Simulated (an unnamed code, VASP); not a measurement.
# SnGeP6: VASP beside the unnamed code

```
CELL_PARAMETERS angstrom
3.67887 2.12400 3.38733
-3.67887 2.12400 3.38733
0.00000 -4.24800 3.38733
ATOMIC_POSITIONS crystal
Sn 0.75802 0.75802 0.75802
Ge 0.24484 0.24484 0.24484
P 0.28385 0.28385 0.76107
P 0.24674 0.69431 0.69431
P 0.28385 0.76107 0.28385
P 0.76107 0.28385 0.28385
P 0.69431 0.69431 0.24674
P 0.69431 0.24674 0.69431
```

Alike in both runs: functional PBE; k mesh 3 × 3 × 3; occupations gaussian, width 0.2 eV; no spin polarisation.

The unnamed code relaxed the structure, and its values are those at the end. VASP's run is a single point on that final structure, the one shown.

|  | VASP | unnamed code |
| --- | --- | --- |
| version | VASP 6.6.1 | unnamed code |
| potentials or method | VASP PAW PBE potentials, release 64 (Sn_d, Ge_d, P) | scalar-relativistic, plane waves, PAW |
| plane-wave cutoff (eV) | 520 | 420 |
| valence electrons in the cell | 58 | 58 |

```csv
,VASP,unnamed code,unnamed code less VASP
gap on the k mesh at the Fermi level (eV),none,none,-
pressure (GPa),0.0,0.2,+0.18
rms of the force components (eV/Å),0.014,0.030,+0.0160
```

A gap of «none» marks a metal or a gap that the smearing closes.

The k mesh is coarse, so the values compare programs but aren't converged.

Cost of the runs:

|  | VASP | unnamed code |
| --- | --- | --- |
| wall time | not given | 33 s |
| run on | 1 core | 1 thread |
| processor | AMD EPYC 9R45 (Zen 5) | Intel Xeon Platinum 8259CL (Skylake/Cascade Lake) |
| launch command | `mpirun -np 1 vasp_std > vasp.out` | `dft run input.yaml --threads 1 --pin off --max-ram 2560MiB --backend cpu --events-out ev --progress --plain --runs-dir out` |

Each time is that of a single run on a host shared with other jobs, which can slow it. The unnamed code's time covers its whole relaxation, of 6 steps. The unnamed code was a development build. These times show the scale of the cost.
